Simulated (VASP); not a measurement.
# FeS2 (Pnnm) in VASP: notebook, part 2 of 2

VASP 6.6.1. Earlier steps stand in the parts before.

## Step 3: Single point, PBE

The input, INCAR:

```
PREC     = Accurate       # precision mode
ENCUT    = 690            # plane-wave cutoff, eV
EDIFF    = 1E-6           # SCF threshold, eV
ISMEAR   = 0              # smearing method
SIGMA    = 0.01           # smearing width, eV
LREAL    = False          # projectors in reciprocal space
LASPH    = True           # aspherical terms in the spheres
NELM     = 120            # most SCF steps
ALGO     = Normal         # electronic algorithm
ISIF     = 2              # what is computed and relaxed
LWAVE    = False          # write WAVECAR
LCHARG   = True           # write CHGCAR
GGA      = PE             # functional
LELF     = True           # ELF
LVHAR    = True         
NBANDS   = 37             # bands
GGA_COMPAT= False
```

The input, KPOINTS:

```
Automatic mesh
0
Gamma
  2 2 2
```

The input, POSCAR:

```
FeS2
1.0
    4.4308093927      0.0000000000      0.0000000000
    0.0000000000      5.4005595620      0.0000000000
    0.0000000000      0.0000000000      3.3792367813
Fe S
2 4
Direct
    0.5000000000      0.5000000000      0.5000000000
    0.0000000000      0.0000000000      0.0000000000
    0.2990463069      0.8778422770      0.5000000000
    0.7009536931      0.1221577230      0.5000000000
    0.2009536931      0.3778422770      0.0000000000
    0.7990463069      0.6221577230      0.0000000000
```

Potentials or basis: VASP PAW PBE potentials, release 64 (Fe_sv, S).

Launch:

```sh
$ cat potpaw_PBE.64/Fe_sv/POTCAR potpaw_PBE.64/S/POTCAR > POTCAR
$ mpirun -np 1 vasp_std > vasp.out
```

OUTCAR:

```text
PREC = Accurate
   ENCUT = 690
   EDIFF = 1E-6
   ISMEAR = 0
   LREAL = False
   LASPH = True
   NELM = 120
   ISIF = 2
   GGA = PE

 ion  position               nearest neighbor table
   1  0.500  0.500  0.500-   3 2.23   4 2.23   5 2.25   6 2.25   5 2.25   6 2.25
   2  0.000  0.000  0.000-   5 2.23   6 2.23   3 2.25   4 2.25   3 2.25   4 2.25
   3  0.299  0.878  0.500-   4 2.22   1 2.23   2 2.25   2 2.25
   4  0.701  0.122  0.500-   3 2.22   1 2.23   2 2.25   2 2.25
   5  0.201  0.378  0.000-   6 2.22   2 2.23   1 2.25   1 2.25
   6  0.799  0.622  0.000-   5 2.22   2 2.23   1 2.25   1 2.25
[... 512 lines left out ...]
  -------------------------------------------------------------------------------------
  Total       -1.2356530     -0.0928095      1.7453877      0.0000000      0.0000000      0.0000000
  in kB      -24.4831138     -1.8389195     34.5829502      0.0000000      0.0000000      0.0000000
  external PRESSURE =       2.7536390 kB  Pullay stress =       0.0000000 kB

 VOLUME and BASIS-vectors are now :
 -----------------------------------------------------------------------------
  energy-cutoff  :      690.00
  volume of cell :       80.86
      direct lattice vectors                 reciprocal lattice vectors
     4.430809393  0.000000000  0.000000000     0.225692399  0.000000000  0.000000000
     0.000000000  5.400559562  0.000000000     0.000000000  0.185165998  0.000000000
     0.000000000  0.000000000  3.379236781     0.000000000  0.000000000  0.295924809

 POSITION                                       TOTAL-FORCE (eV/Angst)
 -----------------------------------------------------------------------------------
      2.21540      2.70028      1.68962         0.000000     -0.000000      0.000000
      0.00000      0.00000      0.00000         0.000000     -0.000000      0.000000
      1.32502      4.74084      1.68962        -0.314976     -0.233608      0.000000
      3.10579      0.65972      1.68962         0.314976      0.233608      0.000000
      0.89039      2.04056      0.00000         0.314976     -0.233608      0.000000
      3.54042      3.36000      0.00000        -0.314976      0.233608      0.000000
 -----------------------------------------------------------------------------------
    total drift:                                0.000000      0.000000     -0.000000

  FREE ENERGIE OF THE ION-ELECTRON SYSTEM (eV)
  ---------------------------------------------------
  free  energy   TOTEN  =       -36.1292811161 eV

  energy  without entropy=      -36.1292811161  energy(sigma->0) =      -36.12928112
```

stdout:

```text
POSCAR found type information on POSCAR FeS
 POSCAR found :  2 types and       6 ions
 scaLAPACK will be used
 LDA part: xc-table for (Slater+PW92), standard interpolation
 POSCAR, INCAR and KPOINTS ok, starting setup
 FFT: planning ... GRIDC
 FFT: planning ... GRID_SOFT
 FFT: planning ... GRID
 WAVECAR not read
 entering main loop
```

It took 30 s on 1 thread of Intel Xeon Platinum 8488C (Sapphire Rapids), shared host; peak memory 0.23 GiB.

Results:

| Property | Result |
| --- | --- |
| Free energy | -36.1293 eV |
| Pressure | 0.3 GPa |
| Largest force | 0.392 eV/Å |
| Band gap on the k mesh | 0.96 eV (least direct gap 1.25 eV) |

Forces on the atoms (eV/Å):
```
Fe   0.000  0.000  0.000
Fe   0.000  0.000  0.000
S   -0.315 -0.234  0.000
S    0.315  0.234  0.000
S    0.315 -0.234  0.000
S   -0.315  0.234  0.000
```

Levels at points of the mesh, in eV from the valence-band top:
```csv
k point,band 26,band 27,band 28,band 29,band 30,band 31
"(0.00, 0.00, 0.00)",-0.70,-0.63,-0.45,1.30,1.53,2.89
"(0.50, 0.00, 0.00)",-0.61,0.00,0.00,1.83,1.83,2.05
"(0.00, 0.50, 0.00)",-0.76,-0.24,-0.24,1.24,1.24,2.53
"(0.50, 0.50, 0.00)",-1.05,-0.80,-0.80,1.47,1.47,2.00
"(0.00, 0.00, 0.50)",-0.85,-0.32,-0.32,1.56,1.56,1.77
"(0.50, 0.00, 0.50)",-0.70,-0.26,-0.26,1.61,1.61,2.11
"(0.00, 0.50, 0.50)",-1.35,-0.29,-0.29,0.96,0.96,2.24
"(0.50, 0.50, 0.50)",-0.52,-0.27,-0.27,1.76,1.76,2.17
```

Caveat: the k points lie up to 0.93 Å⁻¹ apart, too coarse for converged energies, forces and pressures. Spin polarisation is off, so any magnetic state and its effect on volume and gap are missing.

## Step 4: Single point, PBE

The input, INCAR:

```
PREC = Accurate
ENCUT = 690
EDIFF = 1E-6
ISMEAR = 1
SIGMA = 0.2
LREAL = False
LASPH = True
NELM = 120
ALGO = Normal
ISIF = 2
LWAVE = False
LCHARG = False
GGA = PE
NBANDS = 37
GGA_COMPAT = False
```

The input, KPOINTS:

```
Automatic mesh
0
Gamma
  4 4 6
```

POSCAR is that of step 3.

Launch:

```sh
$ cat potpaw_PBE.64/Fe_sv/POTCAR potpaw_PBE.64/S/POTCAR > POTCAR
$ mpirun -np 1 vasp_std > vasp.out
```

Wall time 2 min (1 thread of Intel Xeon Platinum 8488C (Sapphire Rapids), shared host); peak memory 0.3 GiB.

The run converged. Its results:

```
Free energy            : -36.3636 eV
Pressure               : 0.1 GPa
Largest force          : 0.308 eV/Å
Band gap on the k mesh : 0.94 eV (least direct gap 1.20 eV)
```

Forces in eV/Å, atoms in the order of the input:
```
Fe   0.000  0.000  0.000
Fe   0.000  0.000  0.000
S   -0.269 -0.150  0.000
S    0.269  0.150  0.000
S    0.269 -0.150  0.000
S   -0.269  0.150  0.000
```

Stress tensor (GPa, compression positive):
```
 0.22  0.00  0.00
 0.00  0.14  0.00
 0.00  0.00 -0.20
```

Levels at points of the mesh, in eV from the valence-band top:
| k point | band 25 | band 26 | band 27 | band 28 | band 29 | band 30 | band 31 | band 32 |
| --- | --- | --- | --- | --- | --- | --- | --- | --- |
| (0.00, 0.00, 0.00) | -0.92 | -0.70 | -0.67 | -0.46 | 1.28 | 1.50 | 2.86 | 3.16 |
| (0.50, 0.00, 0.00) | -0.62 | -0.62 | -0.04 | -0.04 | 1.81 | 1.81 | 2.03 | 2.03 |
| (0.00, 0.50, 0.00) | -0.78 | -0.78 | -0.28 | -0.28 | 1.21 | 1.21 | 2.50 | 2.50 |
| (0.50, 0.50, 0.00) | -1.06 | -1.06 | -0.84 | -0.84 | 1.44 | 1.44 | 1.98 | 1.98 |
| (0.00, 0.00, 0.50) | -0.86 | -0.86 | -0.34 | -0.34 | 1.54 | 1.54 | 1.74 | 1.74 |
| (0.50, 0.00, 0.50) | -0.71 | -0.71 | -0.27 | -0.27 | 1.59 | 1.59 | 2.08 | 2.08 |
| (0.00, 0.50, 0.50) | -1.37 | -1.37 | -0.31 | -0.31 | 0.94 | 0.94 | 2.22 | 2.22 |
| (0.50, 0.50, 0.50) | -0.57 | -0.57 | -0.29 | -0.29 | 1.74 | 1.74 | 2.15 | 2.15 |

## Step 5: Summary

| level | potentials or basis | k mesh | cutoff (eV) | smearing | grid for exact exchange (PRECFOCK) | share of exact exchange | screening parameter | gap on the mesh (eV) | pressure (GPa) | largest force (eV/Å) |
| --- | --- | --- | --- | --- | --- | --- | --- | --- | --- | --- |
| PBE-based screened hybrid with 30 % exact exchange | VASP PAW PBE potentials, release 64 (Fe, S) | 4 × 2 × 4 | 520 | gaussian 0.01 eV | Normal | 0.3 | 0.1 1/Å | 3.23 | -0.1 | 1.26 |
| PBE | VASP PAW PBE potentials, release 64 (Fe_sv, S) | 2 × 2 × 2 | 690 | gaussian 0.01 eV | - | - | - | 0.96 | 0.3 | 0.39 |
| PBE | VASP PAW PBE potentials, release 64 (Fe_sv, S) | 4 × 4 × 6 | 690 | methfessel-paxton 0.2 eV | - | - | - | 0.94 | 0.1 | 0.31 |

Alike in all rows: task single point; no spin polarisation; cell as given.

Caveats: some runs use coarse meshes; the PAW data sets were made with another functional, which shifts forces and pressure a little (at least some runs).

Total energies depend on the potentials used, so only differences within one code and one set of settings carry meaning.
